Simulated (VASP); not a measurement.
# AlP in VASP: further runs

Runs on AlP. Level: PBE+D3(BJ). Tasks: single point.

Program: VASP 6.6.1. These are calculated values, not measurements. Logs are shortened: lines on timing, memory, paths and dates and some standing lists are left out, and cuts for length are marked.

### Step 1. The cell of the first run

The cell holds a slab with vacuum, 4 atoms: a = 3.926 Å, b = 3.926 Å, c = 17.518 Å, α = 90.00°, β = 90.00°, γ = 120.00°.

### Step 2. Single point, PBE+D3(BJ) (layers slid over each other, then relaxed in part)

INCAR

```
ALGO     = Normal         # electronic algorithm
DIPOL    = 0.5 0.5 0.358
EDIFF    = 1E-6           # SCF threshold, eV
ENCUT    = 400            # plane-wave cutoff, eV
GGA      = PE             # functional
GGA_COMPAT= False        
IDIPOL   = 3            
ISIF     = 2              # what is computed and relaxed
ISMEAR   = 0              # smearing method
IVDW     = 12             # dispersion correction
LASPH    = True           # aspherical terms in the spheres
LCHARG   = True           # write CHGCAR
LDIPOL   = True         
LELF     = True           # ELF
LREAL    = False          # projectors in reciprocal space
LVACPOTAV= True         
LVHAR    = True         
LWAVE    = False          # write WAVECAR
NBANDS   = 16             # bands
NELM     = 120            # most SCF steps
NELMDL   = -8           
PREC     = Accurate       # precision mode
SIGMA    = 0.05           # smearing width, eV
```

KPOINTS

```
k-points
0
Gamma
  9 9 1
```

POSCAR

```
AlP
1.0
    3.9263055728      0.0000000000      0.0000000000
   -1.9631527864      3.4002803691      0.0000000000
    0.0000000000      0.0000000000     17.5175036457
Al P
2 2
Direct
    0.3333333333      0.6666666667      0.2855223931
    0.3333333333      1.0000000000      0.4298643907
    0.6666666667      0.3333333333      0.2568859177
    0.0000000000      1.3333333333      0.4585255620
```

Potentials or basis: VASP PAW PBE potentials, release 64 (Al, P).

Launch:

```bash
cat potpaw_PBE.64/Al/POTCAR potpaw_PBE.64/P/POTCAR > POTCAR
mpirun -np 1 vasp_std > vasp.out
```

OUTCAR:

```text
EDIFF = 1E-6
   ENCUT = 400
   GGA = PE
   ISIF = 2
   ISMEAR = 0
   IVDW = 12
   LASPH = True
   LREAL = False
   NELM = 120
   NELMDL = -8
   PREC = Accurate
 IVDW          = 12

 ion  position               nearest neighbor table
   1  0.333  0.667  0.286-   3 2.32   3 2.32   3 2.32   2 2.85
   2  0.333  0.000  0.430-   4 2.32   4 2.32   4 2.32   1 2.85
   3  0.667  0.333  0.257-   1 2.32   1 2.32   1 2.32
   4  0.000  0.333  0.459-   2 2.32   2 2.32   2 2.32

  LATTYP: Found a hexagonal cell.
 ALAT       =     3.9263055728
 C/A-ratio  =     4.4615742002

  Lattice vectors:

 A1 = (   3.9263055728,   0.0000000000,   0.0000000000)
 A2 = (  -1.9631527864,   3.4002803691,   0.0000000000)
 A3 = (   0.0000000000,   0.0000000000,  17.5175036457)

Analysis of symmetry for initial positions (statically):
=====================================================================
 Subroutine PRICEL returns:
 Original cell was already a primitive cell.

 Routine SETGRP: Setting up the symmetry group for a
 hexagonal supercell.

 Subroutine GETGRP returns: Found  1 space group operations
 (whereof  1 operations were pure point group operations)
 out of a pool of 24 trial point group operations.

The static configuration has the point symmetry C_1 .

Analysis of symmetry for dynamics (positions and initial velocities):
=====================================================================
 Subroutine PRICEL returns:
 Original cell was already a primitive cell.

 Routine SETGRP: Setting up the symmetry group for a
 hexagonal supercell.

 Subroutine GETGRP returns: Found  1 space group operations
 (whereof  1 operations were pure point group operations)
 out of a pool of 24 trial point group operations.

The dynamic configuration has the point symmetry C_1 .

 Subroutine INISYM returns: Found  1 space group operations
 (whereof  1 operations are pure point group operations),
 and found     1 'primitive' translations

----------------------------------------------------------------------------------------

                                     Primitive cell

  volume of cell :     233.8681

  direct lattice vectors                    reciprocal lattice vectors
     3.926305573  0.000000000  0.000000000     0.254692352  0.147046698  0.000000000
    -1.963152786  3.400280369  0.000000000     0.000000000  0.294093396  0.000000000
     0.000000000  0.000000000 17.517503646     0.000000000  0.000000000  0.057085759

  length of vectors
     3.926305573  3.926305573 17.517503646     0.294093396  0.294093396  0.057085759

  position of ions in fractional coordinates (direct lattice)
     0.333333333  0.666666667  0.285522393
     0.333333333  0.000000000  0.429864391
     0.666666667  0.333333333  0.256885918
     0.000000000  0.333333333  0.458525562

  ion indices of the primitive-cell ions
   primitive index   ion index
                 1           1
                 2           2
                 3           3
                 4           4

----------------------------------------------------------------------------------------

 KPOINTS: k-points

Automatic generation of k-mesh.
 Grid dimensions read from file:
 generate k-points for:    9    9    1

 Generating k-lattice:

  Cartesian coordinates                     Fractional coordinates (reciprocal lattice)
     0.028299150  0.016338522  0.000000000     0.111111111  0.000000000  0.000000000
     0.000000000  0.032677044  0.000000000     0.000000000  0.111111111  0.000000000
     0.000000000  0.000000000  0.057085759     0.000000000  0.000000000  1.000000000

  Length of vectors
     0.032677044  0.032677044  0.057085759

  Shift w.r.t. Gamma in fractional coordinates (k-lattice)
     0.000000000  0.000000000  0.000000000

 Subroutine IBZKPT returns following result:
 ===========================================

 Found     41 irreducible k-points:

 Following reciprocal coordinates:
            Coordinates               Weight
  0.000000  0.000000  0.000000      1.000000
  0.111111 -0.000000  0.000000      2.000000
  0.000000  0.111111  0.000000      2.000000
 -0.111111  0.111111  0.000000      2.000000
  0.222222 -0.000000  0.000000      2.000000
  0.000000  0.222222  0.000000      2.000000
[... 16 lines left out ...]
  0.333333  0.111111  0.000000      2.000000
 -0.111111  0.444444  0.000000      2.000000
 [... further k-points ...]
   k-points           NKPTS =     41   k-points in BZ     NKDIM =     41   number of bands    NBANDS=     16
   number of dos      NEDOS =    301   number of ions     NIONS =      4
   total plane-waves  NPLWV =  94080
   dimension x,y,z NGX =    28 NGY =   28 NGZ =  120
   dimension x,y,z NGXF=    56 NGYF=   56 NGZF=  240
   ions per type =               2   2
   NGX,Y,Z   is equivalent  to a cutoff of  11.86, 11.86, 11.39 a.u.
   NGXF,Y,Z  is equivalent  to a cutoff of  23.71, 23.71, 22.78 a.u.
 SYSTEM =  unknown system
   PREC   = accura    normal or accurate (medium, high low for compatibility)
   ISTART =      0    job   : 0-new  1-cont  2-samecut
   ICHARG =      2    charge: 1-file 2-atom 10-const
   ISPIN  =      1    spin polarized calculation?
   LNONCOLLINEAR =      F non collinear calculations
   LSORBIT =      F    spin-orbit coupling
   LASPH  =      T    aspherical Exc in radial PAW
   ENCUT  =  400.0 eV  29.40 Ry    5.42 a.u.   6.40  6.40 28.57*2*pi/ulx,y,z
   NELM   =    120;   NELMIN=  2; NELMDL= -8     # of ELM steps
   EDIFF  = 0.1E-05   stopping-criterion for ELM
   LREAL  =      F    real-space projection
   EDIFFG = 0.1E-04   stopping-criterion for IOM
   NSW    =      0    number of steps for IOM
   IBRION =     -1    ionic relax: 0-MD 1-quasi-New 2-CG
   NFREE  =      0    steps in history (QN), initial steepest desc. (CG)
   ISIF   =      2    stress and relaxation
   ISYM   =      2    0-nonsym 1-usesym 2-fastsym
   POTIM  = 0.5000    time-step for ionic-motion
   TEBEG  =    0.0;   TEEND  =   0.0 temperature during run
   PSTRESS=    0.0 pullay stress
   NELECT =      16.0000    total number of electrons
   NUPDOWN=      -1.0000    fix difference up-down
   EMIN   =  10.00;   EMAX   =-10.00  energy-range for DOS
   EFERMI =   0.00;   METHOD = LEGACY
   ISMEAR =     0;   SIGMA  =   0.05  broadening in eV -4-tet -1-fermi 0-gaus
   EFERMI_NEDOS =   21; number of points for ismear=-14 and -15
   IALGO  =     38    algorithm
   IMIX   =      4    mixing-type and parameters
     AMIX     =   0.40;   BMIX     =  1.00
     AMIX_MAG =   1.60;   BMIX_MAG =  1.00
  volume/ion in A,a.u.               =      58.47       394.56
  Fermi-wavevector in a.u.,A,eV,Ry     =   0.669563  1.265290  6.099682  0.448314
  Thomas-Fermi vector in A             =   1.744815
   LORBIT       =      0    0 simple, 1 ext, 2 COOP (PROOUT), +10 PAW based schemes
   GGA     = PE    functional components
   LHFCALC =     F    Hartree Fock is set to
   AEXX    =    0.0000 exact exchange contribution
   IVDW    =    12    specifies the selected vdW correction
   LEPSILON=     F    determine dielectric tensor
   LRPA    =     F    only Hartree local field effects (RPA)
 non-spin polarized calculation
 Gauss-broadening in eV      SIGMA  =   0.05
  energy-cutoff  :      400.00
  volume of cell :      233.87
 maximum number of plane-waves:      4281
 NGX is ok and might be reduce to    28
   NGX = 13   NGY = 13   NGZ = 57

 dipolmoment           0.000000      0.000000     -0.000022 electrons x Angstroem

 number of electron      15.9999999 magnetization

 dipolmoment           0.000000      0.000000      0.000088 electrons x Angstroem

 Free energy of the ion-electron system (eV)
  ---------------------------------------------------
  ext. energy  EPLUGINS =         0.00000000
  ---------------------------------------------------
  free energy    TOTEN  =       -18.72118951 eV

  energy without entropy =      -18.72118810  energy(sigma->0) =      -18.72118881

 E-fermi :  -1.6447     XC(G=0):  -3.9892

 val. band max:       -1.7761582752   @ k =   0.0000   0.4444   0.0000
 cond. band min:      -1.5114091444   @ k =  -0.1111  -0.4444   0.0000
 fundamental gap:      0.2647491308
 Fermi energy:        -1.6446774220

 k-point     1 :       0.0000    0.0000    0.0000
  band No.  band energies     occupation
      1     -13.1142      2.00000
      2     -12.3788      2.00000
      3      -5.8330      2.00000
      4      -3.0800      2.00000
      5      -2.9825      2.00000
      6      -2.8259      2.00000
[... 8 lines left out ...]
     15       2.7939      0.00000
     16       3.4937      0.00000

 k-point     2 :       0.1111   -0.0000    0.0000
  band No.  band energies     occupation
      1     -12.9963      2.00000
      2     -12.2770      2.00000
      3      -5.7855      2.00000
      4      -3.8751      2.00000
      5      -3.4671      2.00000
      6      -3.1047      2.00000
[... 8 lines left out ...]
     15       3.0232      0.00000
     16       3.4087      0.00000

 k-point     3 :       0.0000    0.1111    0.0000
  band No.  band energies     occupation
      1     -12.9972      2.00000
      2     -12.2745      2.00000
      3      -5.7785      2.00000
      4      -3.8824      2.00000
      5      -3.4974      2.00000
      6      -3.1325      2.00000
[... 8 lines left out ...]
     15       3.2199      0.00000
     16       3.4610      0.00000

 k-point     4 :      -0.1111    0.1111    0.0000
  band No.  band energies     occupation
      1     -12.9986      2.00000
      2     -12.2761      2.00000
      3      -5.7555      2.00000
      4      -3.8392      2.00000
      5      -3.4634      2.00000
      6      -3.2027      2.00000
[... 8 lines left out ...]
     15       3.0462      0.00000
     16       3.4860      0.00000
[... 324 lines left out ...]
 k-point    22 :       0.3333   -0.1111    0.0000
  band No.  band energies     occupation
      1     -12.3471      2.00000
      2     -11.7511      2.00000
      3      -6.4220      2.00000
      4      -5.6998      2.00000
      5      -4.4214      2.00000
      6      -4.1888      2.00000
[... 8 lines left out ...]
     15       4.0713      0.00000
     16       4.4827      0.00000

 k-point    23 :       0.3333    0.1111    0.0000
  band No.  band energies     occupation
      1     -11.8226      2.00000
      2     -11.4100      2.00000
      3      -7.4797      2.00000
      4      -6.5202      2.00000
      5      -4.5648      2.00000
      6      -4.1513      2.00000
[... 8 lines left out ...]
     15       5.0544      0.00000
     16       5.4293      0.00000

 k-point    24 :      -0.1111    0.4444    0.0000
  band No.  band energies     occupation
      1     -11.8769      2.00000
      2     -11.3325      2.00000
      3      -7.5338      2.00000
      4      -6.4461      2.00000
      5      -4.5273      2.00000
      6      -4.2125      2.00000
[... 8 lines left out ...]
     15       5.0717      0.00000
     16       5.1740      0.00000

 [... further k-points ...]

------------------------ aborting loop because EDIFF is reached ----------------------------------------

 Edisp (eV)   -0.81050

 E8    (eV) :    -0.3530

  FORCE on cell =-STRESS in cart. coord.  units (eV):
  Direction    XX          YY          ZZ          XY          YZ          ZX
  --------------------------------------------------------------------------------------
  -------------------------------------------------------------------------------------
  Total      -0.56626    -2.65323    -0.02396    -0.04595     2.36266     1.72961
  in kB      -3.87935   -18.17669    -0.16416    -0.31482    16.18604    11.84915
  external pressure =       -7.41 kB  Pullay stress =        0.00 kB

 VOLUME and BASIS-vectors are now :
 -----------------------------------------------------------------------------
  energy-cutoff  :      400.00
  volume of cell :      233.87
      direct lattice vectors                 reciprocal lattice vectors
     3.926305573  0.000000000  0.000000000     0.254692352  0.147046698  0.000000000
    -1.963152786  3.400280369  0.000000000     0.000000000  0.294093396  0.000000000
     0.000000000  0.000000000 17.517503646     0.000000000  0.000000000  0.057085759

 POSITION                                       TOTAL-FORCE (eV/Angst)
 -----------------------------------------------------------------------------------
     -0.00000      2.26685      5.00164         0.042869     -0.384867      0.003796
      1.30877      0.00000      7.53015        -0.042713      0.384938     -0.002681
      1.96315      1.13343      4.50000        -0.520286     -0.393487     -0.001291
     -0.65438      1.13343      8.03222         0.520130      0.393416      0.000175
 -----------------------------------------------------------------------------------
    total drift:                               -0.000086      0.000133     -0.000080

  FREE ENERGIE OF THE ION-ELECTRON SYSTEM (eV)
  ---------------------------------------------------
  free  energy   TOTEN  =       -19.5316878961 eV

  energy  without entropy=      -19.5316864868  energy(sigma->0) =      -19.53168719

 vacuum level on the upper side and lower side of the slab         3.665         3.663
```

It took 4.3 min on 1 thread of Intel Xeon 8259CL, shared host; peak memory 0.34 GiB.

Results:

```
Free energy                : -19.5317 eV
Largest force              : 0.652 eV/Å
Band gap on the k mesh     : 0.26 eV (least direct gap 0.28 eV)
Dispersion energy per atom : -0.203 eV
```

Forces on the atoms (eV/Å):
```
Al   0.043 -0.385  0.004
Al  -0.043  0.385 -0.003
P   -0.520 -0.393 -0.001
P    0.520  0.393  0.000
```

Levels at points of the mesh, in eV from the valence-band top:
| k point | band 6 | band 7 | band 8 | band 9 | band 10 | band 11 |
| --- | --- | --- | --- | --- | --- | --- |
| (0.00, 0.00, 0.00) | -1.05 | -1.04 | -0.84 | 1.60 | 2.46 | 3.78 |

Caveat: the cell differs from its parent crystal (layers slid over each other, then relaxed in part).

### Step 3. Single point, PBE+D3(BJ) (layers slid over each other, then relaxed in part)

INCAR

```
SYSTEM = AlP
PREC     = Accurate       ! precision mode
ENCUT    = 400            ! plane-wave cutoff, eV
EDIFF    = 1E-6           ! SCF threshold, eV
ISMEAR   = 0              ! smearing method
SIGMA    = 0.05           ! smearing width, eV
LREAL    = .FALSE.        ! projectors in reciprocal space
LASPH    = .TRUE.         ! aspherical terms in the spheres
NELM     = 120            ! most SCF steps
ALGO     = Normal         ! electronic algorithm
ISIF     = 2              ! what is computed and relaxed
LWAVE    = .FALSE.        ! write WAVECAR
LCHARG   = .FALSE.        ! write CHGCAR
LDIPOL   = .TRUE.       
IDIPOL   = 3            
DIPOL    = 0.5 0.5 0.366
GGA      = PE             ! functional
IVDW     = 12             ! dispersion correction
NBANDS   = 16             ! bands
GGA_COMPAT= .FALSE.      
NELMDL   = -8
```

KPOINTS

```
regular mesh
0
G
  9 9 1
  0 0 0
```

POSCAR

```
AlP
1.0
    3.9263055728      0.0000000000      0.0000000000
   -1.9631527864      3.4002803691      0.0000000000
    0.0000000000      0.0000000000     17.5175036457
Al P
2 2
Direct
    0.3333333333      0.6666666667      0.2779433942
    0.3333333333      0.8333333333      0.4536513586
    0.6666666667      0.3333333333      0.2568859177
    0.0000000000      1.1666666667      0.4746779035
```

Potentials or basis: VASP PAW PBE potentials, release 64 (Al, P).

Launch:

```bash
cat potpaw_PBE.64/Al/POTCAR potpaw_PBE.64/P/POTCAR > POTCAR
mpirun -np 1 vasp_std > vasp.out
```

It took 4.4 min on 1 thread of Intel Xeon 8259CL, shared host; peak memory 0.34 GiB.

Results (log left out):

```
Free energy                : -19.4196 eV
Largest force              : 0.143 eV/Å
Band gap on the k mesh     : 0.74 eV
Dispersion energy per atom : -0.189 eV
```

Forces on the atoms (eV/Å):
```
Al   0.063 -0.129  0.002
Al  -0.063  0.129 -0.002
P   -0.120  0.030 -0.001
P    0.120 -0.030  0.001
```

Levels at points of the mesh, in eV from the valence-band top:
| k point | band 5 | band 6 | band 7 | band 8 | band 9 | band 10 | band 11 | band 12 |
| --- | --- | --- | --- | --- | --- | --- | --- | --- |
| (0.00, 0.00, 0.00) | -0.99 | -0.95 | -0.87 | -0.85 | 1.77 | 2.80 | 4.25 | 4.45 |

Caveat: the cell differs from its parent crystal (layers slid over each other, then relaxed in part).
